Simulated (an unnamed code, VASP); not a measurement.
# Two plane-wave programs on YN

Contents of INCAR:

```
ALGO     = Normal         # electronic algorithm
EDIFF    = 1E-6           # SCF threshold, eV
ENCUT    = 600            # plane-wave cutoff, eV
GGA_COMPAT= False        
ISIF     = 2              # what is computed and relaxed
ISMEAR   = 0              # smearing method
LASPH    = True           # aspherical terms in the spheres
LCHARG   = True           # write CHGCAR
LELF     = True           # ELF
LREAL    = False          # projectors in reciprocal space
LVHAR    = True         
LWAVE    = False          # write WAVECAR
NBANDS   = 15             # bands
NELM     = 120            # most SCF steps
PREC     = Accurate       # precision mode
SIGMA    = 0.1            # smearing width, eV
```

Contents of KPOINTS:

```
k-points
0
Gamma
  6 6 6
```

POSCAR

```
YN
1.0
    0.0000000000      2.6479930000      2.6479930000
    2.6479930000      0.0000000000      2.6479930000
    2.6479930000      2.6479930000      0.0000000000
Y N
1 1
Direct
    0.0000000000      0.0000000000      0.0000000000
    0.7500000000      0.7500000000      0.7500000000
```

Input for the unnamed code:

```yaml
crystal:
  lattice:
    - [0.0, 2.647993, 2.647993]
    - [2.647993, 0.0, 2.647993]
    - [2.647993, 2.647993, 0.0]
  atoms:
    - { symbol: "Y", position: [0.0, 0.0, 0.0] }
    - { symbol: "N", position: [0.75, 0.75, 0.75] }
basis:
  ecutwfc: 420
kpoints:
  mp_grid: { grid: [6, 6, 6] }
hamiltonian:
  xc: lda
scf:
  occupations: { method: gaussian, width: 0.1 }
output:
  forces: true
  stress: true
  eigenvalues: true
```

Alike in both runs: task single point; functional LDA; k mesh 6 × 6 × 6; occupations gaussian, width 0.1 eV; no spin polarisation.

|  | VASP | unnamed code |
| --- | --- | --- |
| version | VASP 6.6.1 | unnamed code |
| potentials or method | VASP PAW LDA potentials, release 64 (Y_sv, N), cutoff 600 eV | scalar-relativistic, plane waves, PAW |
| valence electrons in the cell | 16 | 16 |

VASP gave:

* gap on the k mesh at the Fermi level (eV): 1.95
* least direct gap on the mesh (eV): 2.12
* pressure (GPa): -7.0

Task: Estimate the unnamed code's values.

Result: gap on the k mesh at the Fermi level (eV): 1.96; least direct gap on the mesh (eV): 2.12; pressure (GPa): -7.1.

LDA's correlation is that of Perdew and Zunger in VASP and of Perdew and Wang (1992) in the unnamed code.

How long it took:

|  | unnamed code | VASP |
| --- | --- | --- |
| wall time | 0.85 s | not given |
| run on | 1 thread | 1 core |
| processor | not recorded | AMD EPYC 9R45 (Zen 5) |
| launch command | `dft run input.yaml --threads 1 --pin off --max-ram 1228MiB --backend cpu --events-out ev --progress --plain --runs-dir out` | `mpirun -np 1 vasp_std > vasp.out` |

Each run was timed once on a shared host, so it is rough. A run may also have computed things that aren't shown. The unnamed code was a development build.
